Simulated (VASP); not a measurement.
A run of VASP 6.6.1:

Contents of INCAR:

```
PREC = Accurate
ENCUT = 520
EDIFF = 1E-6
ISMEAR = 0
SIGMA = 0.02
LREAL = F
LASPH = T
NELM = 120
ALGO = Normal
ISIF = 2
LWAVE = F
LCHARG = F
LDIPOL = T
IDIPOL = 3
DIPOL = 0.5 0.5 0.500
GGA = PE
IVDW = 12
NBANDS = 16
GGA_COMPAT = F
NELMDL = -8
```

File KPOINTS:

```
regular mesh
0
Gamma
  9 9 1
```

Contents of POSCAR:

```
ZnO
1.0
    3.1080000000      0.0000000000      0.0000000000
   -1.5540000000      2.6916069549      0.0000000000
    0.0000000000      0.0000000000     28.0000000000
Zn O
1 1
Direct
    0.3333333333      0.6666666667      0.5127500000
    0.6666666667      0.3333333333      0.4872500000
```

Potentials or basis: VASP PAW PBE potentials, release 64 (Zn, O).

The run is started by

```bash
$ cat potpaw_PBE.64/Zn/POTCAR potpaw_PBE.64/O/POTCAR > POTCAR
$ mpirun -np 1 vasp_std > vasp.out
```

Hardware: 1 thread of Intel(R) Xeon(R) Processor (Emerald Rapids), with other jobs on the host.

Task: How long does it take, and how much memory?

Result: Run time: 55 s on 1 thread of Intel(R) Xeon(R) Processor (Emerald Rapids), with other jobs on the host, peak memory 0.35 GiB. Counts: scf iterations 25, k points 12.
